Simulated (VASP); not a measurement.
A run of VASP 6.6.1 is set up as follows.

The input INCAR:

```
PREC     = Accurate       # precision mode
ENCUT    = 520            # plane-wave cutoff, eV
EDIFF    = 1E-6           # SCF threshold, eV
ISMEAR   = 0              # smearing method
SIGMA    = 0.05           # smearing width, eV
LREAL    = False          # projectors in reciprocal space
LASPH    = True           # aspherical terms in the spheres
NELM     = 100            # most SCF steps
ALGO     = Normal         # electronic algorithm
ISIF     = 2              # what is computed and relaxed
LWAVE    = False          # write WAVECAR
LCHARG   = False          # write CHGCAR
GGA      = PS             # functional
NBANDS   = 24             # bands
```

KPOINTS

```
regular mesh
0
Gamma
  6 6 6
```

The input POSCAR:

```
KAcS2
1.0
    2.2590445702      1.3042599907      8.2011938362
   -2.2590445702      1.3042599907      8.2011938362
    0.0000000000     -2.6085199814      8.2011938362
K Ac S
1 1 2
Direct
    0.5000000000      0.5000000000      0.5000000000
    0.0000000000      0.0000000000      0.0000000000
    0.2667000000      0.2667000000      0.2667000000
    0.7333000000      0.7333000000      0.7333000000
```

Potentials or basis: VASP PAW PBE potentials, release 64 (K_sv, Ac, S).

Launch:

```sh
$ cat potpaw_PBE.64/K_sv/POTCAR potpaw_PBE.64/Ac/POTCAR potpaw_PBE.64/S/POTCAR > POTCAR
$ mpirun -np 1 vasp_std > vasp.out
```

(1) Predict the pressure.

(2) Predict the band gap on the k mesh.

## Answers

(1) -4.6 GPa.

(2) 2.75 eV.

Caveat: the cell stands under tension; the PAW data sets were made with another functional, which shifts forces and pressure a little; spin-orbit coupling is left out, which moves the levels of the heavy elements.

The PBEsol single point behind this (4 atoms in its input) took 6.2 min on one MPI rank of Intel Xeon Platinum 8259CL (Skylake/Cascade Lake). The host was shared, so the time is rough.
